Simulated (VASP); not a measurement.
# HfB (Fm-3m) in VASP: single point with PBEsol

Aim: the single point of HfB with PBEsol.

All numbers are computed with VASP 6.6.1; they aren't measurements. Logs are shortened: lines on timing, memory, paths and dates and some standing lists are left out, and cuts for length are marked.

## Step 1: The cell of the first run

The structure is cubic, space group Fm-3m (No. 225). The conventional cell has a = 4.435 Å, b = 4.435 Å, c = 4.435 Å, α = 90.00°, β = 90.00°, γ = 90.00°. Hf (site symmetry m-3m) has 6 B at 2.22 Å within 2.9 Å. Within 2.9 Å of B (site symmetry m-3m) lie 6 Hf at 2.22 Å.

## Step 2: Single point, PBEsol (strain -0.040 along x and y, -0.040 along z)

INCAR

```
SYSTEM = HfB
ALGO = Normal ; EDIFF = 1E-6
ENCUT = 500 ; GGA = PS
GGA_COMPAT = .FALSE. ; ISIF = 2
ISMEAR = 0 ; LASPH = .TRUE.
LCHARG = .FALSE. ; LREAL = .FALSE.
LWAVE = .FALSE. ; NBANDS = 14
NELM = 120 ; PREC = Accurate
SIGMA = 0.15
```

KPOINTS

```
k-points
0
G
  18 18 18
  0 0 0
```

POSCAR

```
HfB
1.0
    0.0000000000      2.2176000000      2.2176000000
    2.2176000000      0.0000000000      2.2176000000
    2.2176000000      2.2176000000      0.0000000000
Hf B
1 1
Direct
    0.5000000000      0.5000000000      0.5000000000
    0.0000000000      0.0000000000      0.0000000000
```

Potentials or basis: VASP PAW PBE potentials, release 64 (Hf_pv, B).

Started as:

```console
> cat potpaw_PBE.64/Hf_pv/POTCAR potpaw_PBE.64/B/POTCAR > POTCAR
> mpirun -np 1 vasp_std > vasp.out
```

OUTCAR:

```text
SYSTEM = HfB
   EDIFF = 1E-6
   ENCUT = 500
   GGA = PS
   ISIF = 2
   ISMEAR = 0
   LASPH = .TRUE.
   LREAL = .FALSE.
   NELM = 120
   PREC = Accurate

 ion  position               nearest neighbor table
   1  0.500  0.500  0.500-   2 2.22   2 2.22   2 2.22   2 2.22   2 2.22   2 2.22
   2  0.000  0.000  0.000-   1 2.22   1 2.22   1 2.22   1 2.22   1 2.22   1 2.22

  LATTYP: Found a face centered cubic cell.
 ALAT       =     4.4352000000

  Lattice vectors:

 A1 = (   0.0000000000,   2.2176000000,   2.2176000000)
 A2 = (   2.2176000000,   0.0000000000,   2.2176000000)
 A3 = (   2.2176000000,   2.2176000000,   0.0000000000)

Analysis of symmetry for initial positions (statically):
=====================================================================
 Subroutine PRICEL returns:
 Original cell was already a primitive cell.

 Routine SETGRP: Setting up the symmetry group for a
 face centered cubic supercell.

 Subroutine GETGRP returns: Found 48 space group operations
 (whereof 48 operations were pure point group operations)
 out of a pool of 48 trial point group operations.

The static configuration has the point symmetry O_h .

Analysis of symmetry for dynamics (positions and initial velocities):
=====================================================================
 Subroutine PRICEL returns:
 Original cell was already a primitive cell.

 Routine SETGRP: Setting up the symmetry group for a
 face centered cubic supercell.

 Subroutine GETGRP returns: Found 48 space group operations
 (whereof 48 operations were pure point group operations)
 out of a pool of 48 trial point group operations.

The dynamic configuration has the point symmetry O_h .

 Subroutine INISYM returns: Found 48 space group operations
 (whereof 48 operations are pure point group operations),
 and found     1 'primitive' translations

----------------------------------------------------------------------------------------

                                     Primitive cell

  volume of cell :      21.8112

  direct lattice vectors                    reciprocal lattice vectors
     0.000000000  2.217600000  2.217600000    -0.225468975  0.225468975  0.225468975
     2.217600000  0.000000000  2.217600000     0.225468975 -0.225468975  0.225468975
     2.217600000  2.217600000  0.000000000     0.225468975  0.225468975 -0.225468975

  length of vectors
     3.136159996  3.136159996  3.136159996     0.390523721  0.390523721  0.390523721

  position of ions in fractional coordinates (direct lattice)
     0.500000000  0.500000000  0.500000000
     0.000000000  0.000000000  0.000000000

  ion indices of the primitive-cell ions
   primitive index   ion index
                 1           1
                 2           2

----------------------------------------------------------------------------------------

 KPOINTS: k-points

Automatic generation of k-mesh.
 Grid dimensions read from file:
 generate k-points for:   18   18   18

 Generating k-lattice:

  Cartesian coordinates                     Fractional coordinates (reciprocal lattice)
    -0.012526054  0.012526054  0.012526054     0.055555556  0.000000000  0.000000000
     0.012526054 -0.012526054  0.012526054     0.000000000  0.055555556  0.000000000
     0.012526054  0.012526054 -0.012526054     0.000000000  0.000000000  0.055555556

  Length of vectors
     0.021695762  0.021695762  0.021695762

  Shift w.r.t. Gamma in fractional coordinates (k-lattice)
     0.000000000  0.000000000  0.000000000

 Subroutine IBZKPT returns following result:
 ===========================================

 Found    195 irreducible k-points:

 Following reciprocal coordinates:
            Coordinates               Weight
  0.000000  0.000000  0.000000      1.000000
  0.055556  0.000000  0.000000      8.000000
  0.111111  0.000000  0.000000      8.000000
  0.166667  0.000000  0.000000      8.000000
  0.222222  0.000000  0.000000      8.000000
  0.277778  0.000000  0.000000      8.000000
[... 16 lines left out ...]
 -0.277778  0.055556  0.000000     24.000000
 -0.222222  0.055556  0.000000     24.000000
 [... further k-points ...]
   k-points           NKPTS =    195   k-points in BZ     NKDIM =    195   number of bands    NBANDS=     14
   number of dos      NEDOS =    301   number of ions     NIONS =      2
   total plane-waves  NPLWV =  13824
   dimension x,y,z NGX =    24 NGY =   24 NGZ =   24
   dimension x,y,z NGXF=    48 NGYF=   48 NGZF=   48
   ions per type =               1   1
   NGX,Y,Z   is equivalent  to a cutoff of  12.72, 12.72, 12.72 a.u.
   NGXF,Y,Z  is equivalent  to a cutoff of  25.44, 25.44, 25.44 a.u.
 SYSTEM =  HfB
   PREC   = accura    normal or accurate (medium, high low for compatibility)
   ISTART =      0    job   : 0-new  1-cont  2-samecut
   ICHARG =      2    charge: 1-file 2-atom 10-const
   ISPIN  =      1    spin polarized calculation?
   LNONCOLLINEAR =      F non collinear calculations
   LSORBIT =      F    spin-orbit coupling
   LASPH  =      T    aspherical Exc in radial PAW
   ENCUT  =  500.0 eV  36.75 Ry    6.06 a.u.   5.72  5.72  5.72*2*pi/ulx,y,z
   NELM   =    120;   NELMIN=  2; NELMDL= -5     # of ELM steps
   EDIFF  = 0.1E-05   stopping-criterion for ELM
   LREAL  =      F    real-space projection
   EDIFFG = 0.1E-04   stopping-criterion for IOM
   NSW    =      0    number of steps for IOM
   IBRION =     -1    ionic relax: 0-MD 1-quasi-New 2-CG
   NFREE  =      0    steps in history (QN), initial steepest desc. (CG)
   ISIF   =      2    stress and relaxation
   ISYM   =      2    0-nonsym 1-usesym 2-fastsym
   POTIM  = 0.5000    time-step for ionic-motion
   TEBEG  =    0.0;   TEEND  =   0.0 temperature during run
   PSTRESS=    0.0 pullay stress
   NELECT =      13.0000    total number of electrons
   NUPDOWN=      -1.0000    fix difference up-down
   EMIN   =  10.00;   EMAX   =-10.00  energy-range for DOS
   EFERMI =   0.00;   METHOD = LEGACY
   ISMEAR =     0;   SIGMA  =   0.15  broadening in eV -4-tet -1-fermi 0-gaus
   EFERMI_NEDOS =   21; number of points for ismear=-14 and -15
   IALGO  =     38    algorithm
   IMIX   =      4    mixing-type and parameters
     AMIX     =   0.40;   BMIX     =  1.00
     AMIX_MAG =   1.60;   BMIX_MAG =  1.00
  volume/ion in A,a.u.               =      10.91        73.59
  Fermi-wavevector in a.u.,A,eV,Ry     =   1.377726  2.603524 25.825598  1.898128
  Thomas-Fermi vector in A             =   2.502853
   LORBIT       =      0    0 simple, 1 ext, 2 COOP (PROOUT), +10 PAW based schemes
   GGA     = PS    functional components
   LHFCALC =     F    Hartree Fock is set to
   AEXX    =    0.0000 exact exchange contribution
   IVDW    =     0    specifies the selected vdW correction
   LEPSILON=     F    determine dielectric tensor
   LRPA    =     F    only Hartree local field effects (RPA)
 non-spin polarized calculation
 Gauss-broadening in eV      SIGMA  =   0.15
  energy-cutoff  :      500.00
  volume of cell :       21.81
 maximum number of plane-waves:       568
   NGX = 11   NGY = 11   NGZ = 11

 number of electron      13.0000000 magnetization

 Free energy of the ion-electron system (eV)
  ---------------------------------------------------
  ext. energy  EPLUGINS =         0.00000000
  ---------------------------------------------------
  free energy    TOTEN  =       -17.44101890 eV

  energy without entropy =      -17.42980415  energy(sigma->0) =      -17.43541153

 E-fermi :   5.8006     XC(G=0): -12.9975

 val. band max:        5.7913926768   @ k =   0.2778   0.0556   0.0000
 cond. band min:       5.8053174900   @ k =  -0.4444   0.3889   0.1667
 fundamental gap:      0.0139248132
 Fermi energy:         5.8006019186

 k-point     1 :       0.0000    0.0000    0.0000
  band No.  band energies     occupation
      1     -21.7878      2.00000
      2     -21.7878      2.00000
      3     -21.7878      2.00000
      4      -4.1082      2.00000
      5       8.0671      0.00000
      6       8.0671      0.00000
      7       8.0671      0.00000
      8      10.1879      0.00000
      9      10.1879      0.00000
     10      10.1879      0.00000
     11      10.4834      0.00000
     12      10.4834      0.00000
     13      17.9586      0.00000
     14      20.8112      0.00000

 k-point     2 :       0.0556    0.0000    0.0000
  band No.  band energies     occupation
      1     -21.8257      2.00000
      2     -21.7913      2.00000
      3     -21.7913      2.00000
      4      -4.0008      2.00000
      5       7.7159      0.00000
      6       8.0316      0.00000
      7       8.0316      0.00000
      8       9.2974      0.00000
      9       9.2974      0.00000
     10      10.3939      0.00000
     11      11.6173      0.00000
     12      11.6173      0.00000
     13      18.2294      0.00000
     14      20.9025      0.00000

 k-point     3 :       0.1111    0.0000    0.0000
  band No.  band energies     occupation
      1     -21.9336      2.00000
      2     -21.8015      2.00000
      3     -21.8015      2.00000
      4      -3.6881      2.00000
      5       6.9556      0.00000
      6       7.5914      0.00000
      7       7.5914      0.00000
      8       8.9562      0.00000
      9       8.9562      0.00000
     10      10.7561      0.00000
     11      13.0166      0.00000
     12      13.0166      0.00000
     13      19.0042      0.00000
     14      21.1382      0.00000
[... 324 lines left out ...]
 k-point    23 :      -0.2778    0.0556    0.0000
  band No.  band energies     occupation
      1     -22.5419      2.00000
      2     -21.9059      2.00000
      3     -21.8481      2.00000
      4      -1.5338      2.00000
      5       4.0995      2.00000
      6       5.0536      2.00000
      7       5.2852      2.00000
      8      10.4186      0.00000
      9      11.2062      0.00000
     10      12.2107      0.00000
     11      17.2885      0.00000
     12      19.0368      0.00000
     13      19.9296      0.00000
     14      21.7439      0.00000

 k-point    24 :      -0.2222    0.0556    0.0000
  band No.  band energies     occupation
      1     -22.3544      2.00000
      2     -21.8850      2.00000
      3     -21.8271      2.00000
      4      -2.2589      2.00000
      5       4.8906      2.00000
      6       5.6224      1.90708
      7       5.8261      0.80981
      8       9.6541      0.00000
      9      10.5927      0.00000
     10      11.7420      0.00000
     11      15.7896      0.00000
     12      17.4651      0.00000
     13      20.9642      0.00000
     14      21.7399      0.00000

 [... further k-points ...]

------------------------ aborting loop because EDIFF is reached ----------------------------------------

  FORCE on cell =-STRESS in cart. coord.  units (eV):
  Direction    XX          YY          ZZ          XY          YZ          ZX
  --------------------------------------------------------------------------------------
  -------------------------------------------------------------------------------------
  Total        8.9716308      8.9716308      8.9716308      0.0000000      0.0000000      0.0000000
  in kB      659.0256824    659.0256824    659.0256824      0.0000000      0.0000000      0.0000000
  external PRESSURE =     659.0256824 kB  Pullay stress =       0.0000000 kB

 VOLUME and BASIS-vectors are now :
 -----------------------------------------------------------------------------
  energy-cutoff  :      500.00
  volume of cell :       21.81
      direct lattice vectors                 reciprocal lattice vectors
     0.000000000  2.217600000  2.217600000    -0.225468975  0.225468975  0.225468975
     2.217600000  0.000000000  2.217600000     0.225468975 -0.225468975  0.225468975
     2.217600000  2.217600000  0.000000000     0.225468975  0.225468975 -0.225468975

 POSITION                                       TOTAL-FORCE (eV/Angst)
 -----------------------------------------------------------------------------------
      2.21760      2.21760      2.21760         0.000000      0.000000      0.000000
      0.00000      0.00000      0.00000        -0.000000     -0.000000     -0.000000
 -----------------------------------------------------------------------------------
    total drift:                               -0.000000     -0.000000      0.000000

  FREE ENERGIE OF THE ION-ELECTRON SYSTEM (eV)
  ---------------------------------------------------
  free  energy   TOTEN  =       -17.4410188975 eV

  energy  without entropy=      -17.4298041530  energy(sigma->0) =      -17.43541153
```

Wall time 44 s (1 thread of Intel Xeon (Emerald Rapids), shared host); peak memory 0.18 GiB.

What came out:

- Free energy: -17.4410 eV
- Pressure: 65.9 GPa
- Band gap on the k mesh: zero (an odd number of electrons rules out a gap without spin polarisation)

Caveat: the cell differs from its parent crystal (strain -0.040 along x and y, -0.040 along z); the cell stands under pressure; the PAW data sets were made with another functional, which shifts forces and pressure a little; spin-orbit coupling is left out, which moves the levels of the heavy elements; an odd number of electrons without spin polarisation forces a metal; a magnetic or distorted state may lie lower.
